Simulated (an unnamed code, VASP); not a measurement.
**CdTe2Pb3: VASP beside the unnamed code**

```
Cd Te Pb
1.0
     6.79893    0.00000    0.00000
    -3.39947    5.88805    0.00000
     0.00000    0.00000    5.73010
Cd Te Pb
1 2 3
Cartesian
  3.3995 1.9627 0.0000
  0.0000 0.0000 0.0000
  0.0000 0.0000 2.8650
  5.1017 2.9341 2.8650
  1.7071 2.9512 2.8650
  3.3896 0.0028 2.8650
```

Alike in both runs: functional PBE; k mesh 3 × 3 × 3; occupations gaussian, width 0.2 eV; no spin polarisation.

The unnamed code relaxed the structure, and its values are those at the end. VASP's run is a single point on that final structure, the one shown.

|  | VASP | unnamed code |
| --- | --- | --- |
| version | VASP 6.6.1 | unnamed code |
| potentials or method | VASP PAW PBE potentials, release 64 (Cd, Te, Pb_d) | scalar-relativistic, plane waves, PAW |
| plane-wave cutoff (eV) | 500 | 420 |
| valence electrons in the cell | 66 | 94 |

```tsv
	VASP	unnamed code	unnamed code less VASP
gap on the k mesh at the Fermi level (eV)	none	none	-
pressure (GPa)	0.0	0.1	+0.02
rms of the force components (eV/Å)	0.008	0.007	-0.0008
```

A gap of «none» marks a metal or a gap that the smearing closes. VASP's potentials hold 66 valence electrons a cell and the unnamed code's 94, so a difference there can come from the potentials and not from the codes.

The k mesh is coarse, so the values compare programs but aren't converged. Spin-orbit coupling is off throughout.

Time and hardware:

- unnamed code: 62 s of wall time on 1 thread of an Arm Neoverse V1, started by `dft run input.yaml --threads 1 --pin off --max-ram 2560MiB --backend cpu --events-out ev --progress --plain --runs-dir out`.

Each run was timed once on a host shared with other jobs, which can slow it. The unnamed code's time covers its whole relaxation, of 7 steps. The unnamed code was a development build. These times show the scale of the cost.
